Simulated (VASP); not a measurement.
# Cs2AgBiBr6 (Fm-3m) in VASP: single point with PBE+D4

Aim: the single point of Cs2AgBiBr6 with PBE+D4.

Program: VASP 6.6.1. These are calculated values, not measurements. Logs are shortened: lines on timing, memory, paths and dates and some standing lists are left out, and cuts for length are marked.

### Step 1. The cell of the first run

The structure is cubic, space group Fm-3m (No. 225). The conventional cell has a = 11.232 Å, b = 11.232 Å, c = 11.232 Å, α = 90.00°, β = 90.00°, γ = 90.00°. Cs (site symmetry -43m) has 12 Br at 3.97 Å and 4 Ag at 4.86 Å and 4 Bi at 4.86 Å within 5.2 Å. Ag (site symmetry m-3m) has 6 Br at 2.80 Å within 3.7 Å. Within 3.7 Å of Bi (site symmetry m-3m) lie 6 Br at 2.81 Å. Within 3.7 Å of Br (site symmetry 4mm) lie 1 Ag at 2.80 Å and 1 Bi at 2.81 Å.

### Step 2. Single point, PBE+D4

POSCAR

```
Cs2AgBiBr6
1.0
    0.0000000000      5.6161000000      5.6161000000
    5.6161000000      0.0000000000      5.6161000000
    5.6161000000      5.6161000000      0.0000000000
Cs Ag Bi Br
2 1 1 6
Direct
    0.2500000000      0.2500000000      0.2500000000
    0.7500000000      0.7500000000      0.7500000000
    0.5000000000      0.5000000000      0.5000000000
    0.0000000000      0.0000000000      0.0000000000
    0.2505500000      0.7494500000      0.2505500000
    0.2505500000      0.7494500000      0.7494500000
    0.7494500000      0.2505500000      0.7494500000
    0.7494500000      0.2505500000      0.2505500000
    0.2505500000      0.2505500000      0.7494500000
    0.7494500000      0.7494500000      0.2505500000
```

INCAR.step1

```
SYSTEM = Cs2AgBiBr6
PREC = Accurate ; ENCUT = 400
EDIFF = 1E-6 ; ISMEAR = 0
SIGMA = 0.01 ; LREAL = .False.
LASPH = .True. ; NELM = 120
ALGO = Normal ; ISIF = 2
LWAVE = .False. ; LCHARG = .True.
LMAXMIX = 4 ; GGA = PE
IVDW = 13 ; NBANDS = 54
GGA_COMPAT = .False. ; NEDOS = 2001
LORBIT = 11
```

KPOINTS.step1

```
regular mesh
0
Gamma
  4 4 4
  0 0 0
```

INCAR.step2

```
SYSTEM = Cs2AgBiBr6
PREC = Accurate ; ENCUT = 400
EDIFF = 1E-6 ; ISMEAR = -5
SIGMA = 0.01 ; LREAL = .False.
LASPH = .True. ; NELM = 120
ALGO = Normal ; ISIF = 2
LWAVE = .False. ; LCHARG = .False.
LMAXMIX = 4 ; GGA = PE
IVDW = 13 ; LORBIT = 10
NEDOS = 1001 ; ICHARG = 11
GGA_COMPAT = .False.
```

KPOINTS.step2

```
regular mesh
0
Gamma
  6 6 6
  0 0 0
```

Potentials or basis: VASP PAW PBE potentials, release 64 (Cs_sv, Ag, Bi_d, Br).

Launch:

```console
cat potpaw_PBE.64/Cs_sv/POTCAR potpaw_PBE.64/Ag/POTCAR potpaw_PBE.64/Bi_d/POTCAR potpaw_PBE.64/Br/POTCAR > POTCAR
cp INCAR.step1 INCAR
cp KPOINTS.step1 KPOINTS
mpirun -np 1 vasp_std > vasp.out
cp INCAR.step2 INCAR
cp KPOINTS.step2 KPOINTS
mpirun -np 1 vasp_std > vasp.out
```

OUTCAR:

```text
SYSTEM = Cs2AgBiBr6
   PREC = Accurate
   ENCUT = 400
   EDIFF = 1E-6
   ISMEAR = -5
   LREAL = .False.
   LASPH = .True.
   NELM = 120
   ISIF = 2
   GGA = PE
   IVDW = 13
   LORBIT = 10
   ICHARG = 11

 ion  position               nearest neighbor table
   1  0.250  0.250  0.250-
   2  0.750  0.750  0.750-
   3  0.500  0.500  0.500-   5 2.80   6 2.80   7 2.80   8 2.80   9 2.80  10 2.80
   4  0.000  0.000  0.000-   5 2.81   6 2.81   7 2.81   8 2.81   9 2.81  10 2.81
   5  0.251  0.749  0.251-   3 2.80   4 2.81
   6  0.251  0.749  0.749-   3 2.80   4 2.81
   7  0.749  0.251  0.749-   3 2.80   4 2.81
   8  0.749  0.251  0.251-   3 2.80   4 2.81
   9  0.251  0.251  0.749-   3 2.80   4 2.81
  10  0.749  0.749  0.251-   3 2.80   4 2.81

  LATTYP: Found a face centered cubic cell.
 ALAT       =    11.2322000000

  Lattice vectors:

 A1 = (   0.0000000000,   5.6161000000,   5.6161000000)
 A2 = (   5.6161000000,   0.0000000000,   5.6161000000)
 A3 = (   5.6161000000,   5.6161000000,   0.0000000000)

Analysis of symmetry for initial positions (statically):
=====================================================================
 Subroutine PRICEL returns:
 Original cell was already a primitive cell.

 Routine SETGRP: Setting up the symmetry group for a
 face centered cubic supercell.

 Subroutine GETGRP returns: Found 48 space group operations
 (whereof 48 operations were pure point group operations)
 out of a pool of 48 trial point group operations.

The static configuration has the point symmetry O_h .

Analysis of symmetry for dynamics (positions and initial velocities):
=====================================================================
 Subroutine PRICEL returns:
 Original cell was already a primitive cell.

 Routine SETGRP: Setting up the symmetry group for a
 face centered cubic supercell.

 Subroutine GETGRP returns: Found 48 space group operations
 (whereof 48 operations were pure point group operations)
 out of a pool of 48 trial point group operations.

The dynamic configuration has the point symmetry O_h .

 Subroutine INISYM returns: Found 48 space group operations
 (whereof 48 operations are pure point group operations),
 and found     1 'primitive' translations

----------------------------------------------------------------------------------------

                                     Primitive cell

  volume of cell :     354.2701

  direct lattice vectors                    reciprocal lattice vectors
     0.000000000  5.616100000  5.616100000    -0.089029754  0.089029754  0.089029754
     5.616100000  0.000000000  5.616100000     0.089029754 -0.089029754  0.089029754
     5.616100000  5.616100000  0.000000000     0.089029754  0.089029754 -0.089029754

  length of vectors
     7.942364788  7.942364788  7.942364788     0.154204057  0.154204057  0.154204057

  position of ions in fractional coordinates (direct lattice)
     0.250000000  0.250000000  0.250000000
     0.750000000  0.750000000  0.750000000
     0.500000000  0.500000000  0.500000000
     0.000000000  0.000000000  0.000000000
     0.250550000  0.749450000  0.250550000
     0.250550000  0.749450000  0.749450000
     0.749450000  0.250550000  0.749450000
     0.749450000  0.250550000  0.250550000
     0.250550000  0.250550000  0.749450000
     0.749450000  0.749450000  0.250550000

  ion indices of the primitive-cell ions
   primitive index   ion index
                 1           1
                 2           2
                 3           3
                 4           4
                 5           5
                 6           6
                 7           7
                 8           8
                 9           9
                10          10

----------------------------------------------------------------------------------------

 KPOINTS: regular mesh

Automatic generation of k-mesh.
 Grid dimensions read from file:
 generate k-points for:    6    6    6

 Generating k-lattice:

  Cartesian coordinates                     Fractional coordinates (reciprocal lattice)
    -0.014838292  0.014838292  0.014838292     0.166666667  0.000000000  0.000000000
     0.014838292 -0.014838292  0.014838292     0.000000000  0.166666667  0.000000000
     0.014838292  0.014838292 -0.014838292     0.000000000  0.000000000  0.166666667

  Length of vectors
     0.025700676  0.025700676  0.025700676

  Shift w.r.t. Gamma in fractional coordinates (k-lattice)
     0.000000000  0.000000000  0.000000000

 TETIRR: Found     35 inequivalent tetrahedra from     1296

 Subroutine IBZKPT returns following result:
 ===========================================

 Found     16 irreducible k-points:

 Following reciprocal coordinates:
            Coordinates               Weight
  0.000000  0.000000  0.000000      1.000000
  0.166667  0.000000  0.000000      8.000000
  0.333333  0.000000  0.000000      8.000000
  0.500000  0.000000  0.000000      4.000000
  0.166667  0.166667  0.000000      6.000000
  0.333333  0.166667  0.000000     24.000000
[... 8 lines left out ...]
 -0.333333  0.333333  0.166667     24.000000
 -0.333333  0.500000  0.166667     12.000000
   k-points           NKPTS =     16   k-points in BZ     NKDIM =     16   number of bands    NBANDS=     51
   number of dos      NEDOS =   1001   number of ions     NIONS =     10
   total plane-waves  NPLWV = 157464
   dimension x,y,z NGX =    54 NGY =   54 NGZ =   54
   dimension x,y,z NGXF=   108 NGYF=  108 NGZF=  108
   ions per type =               2   1   1   6
   NGX,Y,Z   is equivalent  to a cutoff of  11.30, 11.30, 11.30 a.u.
   NGXF,Y,Z  is equivalent  to a cutoff of  22.61, 22.61, 22.61 a.u.
 SYSTEM =  Cs2AgBiBr6
   PREC   = accura    normal or accurate (medium, high low for compatibility)
   ISTART =      0    job   : 0-new  1-cont  2-samecut
   ICHARG =     11    charge: 1-file 2-atom 10-const
   ISPIN  =      1    spin polarized calculation?
   LNONCOLLINEAR =      F non collinear calculations
   LSORBIT =      F    spin-orbit coupling
   LASPH  =      T    aspherical Exc in radial PAW
   ENCUT  =  400.0 eV  29.40 Ry    5.42 a.u.  12.95 12.95 12.95*2*pi/ulx,y,z
   NELM   =    120;   NELMIN=  2; NELMDL=  0     # of ELM steps
   EDIFF  = 0.1E-05   stopping-criterion for ELM
   LREAL  =      F    real-space projection
   EDIFFG = 0.1E-04   stopping-criterion for IOM
   NSW    =      0    number of steps for IOM
   IBRION =     -1    ionic relax: 0-MD 1-quasi-New 2-CG
   NFREE  =      0    steps in history (QN), initial steepest desc. (CG)
   ISIF   =      2    stress and relaxation
   ISYM   =      2    0-nonsym 1-usesym 2-fastsym
   POTIM  = 0.5000    time-step for ionic-motion
   TEBEG  =    0.0;   TEEND  =   0.0 temperature during run
   PSTRESS=    0.0 pullay stress
   NELECT =      86.0000    total number of electrons
   NUPDOWN=      -1.0000    fix difference up-down
   EMIN   =  10.00;   EMAX   =-10.00  energy-range for DOS
   EFERMI =   0.00;   METHOD = LEGACY
   ISMEAR =    -5;   SIGMA  =   0.01  broadening in eV -4-tet -1-fermi 0-gaus
   EFERMI_NEDOS =   21; number of points for ismear=-14 and -15
   IALGO  =     38    algorithm
   IMIX   =      4    mixing-type and parameters
     AMIX     =   0.40;   BMIX     =  1.00
     AMIX_MAG =   1.60;   BMIX_MAG =  1.00
  volume/ion in A,a.u.               =      35.43       239.07
  Fermi-wavevector in a.u.,A,eV,Ry     =   1.021244  1.929871 14.190049  1.042939
  Thomas-Fermi vector in A             =   2.154858
   LORBIT       =     10    0 simple, 1 ext, 2 COOP (PROOUT), +10 PAW based schemes
   GGA     = PE    functional components
   LHFCALC =     F    Hartree Fock is set to
   AEXX    =    0.0000 exact exchange contribution
   IVDW    =    13    specifies the selected vdW correction
   LEPSILON=     F    determine dielectric tensor
   LRPA    =     F    only Hartree local field effects (RPA)
 non-spin polarized calculation
 Fermi weights with tetrahedron method with Bloechl corrections
  energy-cutoff  :      400.00
  volume of cell :      354.27
 maximum number of plane-waves:      6460
 NGX is ok and might be reduce to    54

 number of electron      86.0000009 magnetization

 Free energy of the ion-electron system (eV)
  ---------------------------------------------------
  ext. energy  EPLUGINS =         0.00000000
  ---------------------------------------------------
  free energy    TOTEN  =       -29.47667369 eV

  energy without entropy =      -29.47667369  energy(sigma->0) =      -29.47667369

 E-fermi :   1.4528     XC(G=0):  -8.1656

 val. band max:        1.4416947187   @ k =   0.5000   0.5000   0.0000
 cond. band min:       2.7093138694   @ k =   0.5000   0.0000   0.0000
 fundamental gap:      1.2676191507
 Fermi energy:         1.4528405697

 k-point     1 :       0.0000    0.0000    0.0000
  band No.  band energies     occupation
      1     -21.6673      2.00000
      2     -21.6673      2.00000
      3     -21.6257      2.00000
      4     -21.6257      2.00000
      5     -21.6257      2.00000
      6     -19.3613      2.00000
[... 43 lines left out ...]
     50       6.5409      0.00000
     51       6.6506      0.00000
[... 808 lines left out ...]
     50       7.3321      0.00000
     51       7.5407      0.00000

------------------------ aborting loop because EDIFF is reached ----------------------------------------

  DFT-D4 for vdW energy calculation

  Edisp (eV):   -2.34944

  FORCE on cell =-STRESS in cart. coord.  units (eV):
  Direction    XX          YY          ZZ          XY          YZ          ZX
  --------------------------------------------------------------------------------------
  -------------------------------------------------------------------------------------
  Total       1.76393     1.76393     1.76393     0.00000     0.00000     0.00000
  in kB       7.97734     7.97734     7.97734     0.00000     0.00000     0.00000
  external pressure =        7.98 kB  Pullay stress =        0.00 kB

 VOLUME and BASIS-vectors are now :
 -----------------------------------------------------------------------------
  energy-cutoff  :      400.00
  volume of cell :      354.27
      direct lattice vectors                 reciprocal lattice vectors
     0.000000000  5.616100000  5.616100000    -0.089029754  0.089029754  0.089029754
     5.616100000  0.000000000  5.616100000     0.089029754 -0.089029754  0.089029754
     5.616100000  5.616100000  0.000000000     0.089029754  0.089029754 -0.089029754

 POSITION                                       TOTAL-FORCE (eV/Angst)
 -----------------------------------------------------------------------------------
      2.80805      2.80805      2.80805         0.000000      0.000000      0.000000
      8.42415      8.42415      8.42415        -0.000000     -0.000000     -0.000000
      5.61610      5.61610      5.61610        -0.000000      0.000000      0.000000
      0.00000      0.00000      0.00000        -0.000000      0.000000     -0.000000
      5.61610      2.81423      5.61610        -0.000000      0.297804      0.000000
      8.41797      5.61610      5.61610        -0.297804      0.000000      0.000000
      5.61610      8.41797      5.61610        -0.000000     -0.297804      0.000000
      2.81423      5.61610      5.61610         0.297804      0.000000      0.000000
      5.61610      5.61610      2.81423        -0.000000      0.000000      0.297804
      5.61610      5.61610      8.41797        -0.000000      0.000000     -0.297804
 -----------------------------------------------------------------------------------
    total drift:                               -0.000000      0.000000      0.000000

  FREE ENERGIE OF THE ION-ELECTRON SYSTEM (eV)
  ---------------------------------------------------
  free  energy   TOTEN  =       -31.8261177155 eV

  energy  without entropy=      -31.8261177155  energy(sigma->0) =      -31.82611772

 total charge

# of ion       s       p       d       tot
------------------------------------------
    1        1.840   4.712   0.017   6.569
    2        1.840   4.712   0.017   6.569
    3        0.240   0.174   9.321   9.735
    4        1.653   0.957   9.989  12.599
    5        1.613   3.249   0.013   4.874
    6        1.613   3.249   0.013   4.874
    7        1.613   3.249   0.013   4.874
    8        1.613   3.249   0.013   4.874
    9        1.613   3.249   0.013   4.874
   10        1.613   3.249   0.013   4.874
--------------------------------------------------
tot         15.248  30.047  19.422  64.717
```

Wall time 6.7 min (1 thread of Intel Xeon (Emerald Rapids), shared host); peak memory 0.49 GiB.

Results:

| Item | Value |
| --- | --- |
| Valence electrons inside the program's atomic spheres | Cs 6.57; Ag 9.73; Bi 12.60; Br 4.87 |
| Dispersion energy per atom | -0.235 eV |

Levels at points of the mesh, in eV from the valence-band top:
```
           k point  band 41  band 42  band 43  band 44  band 45  band 46
(0.00, 0.00, 0.00)    -1.24    -0.70    -0.70     2.31     2.31     2.31
(0.50, 0.00, 0.00)    -1.39    -1.28    -1.28     1.27     3.72     3.72
(0.50, 0.50, 0.00)    -1.26    -0.70     0.00     2.82     2.82     3.20
```

Caveat: spin-orbit coupling is left out, which moves the levels of the heavy elements.
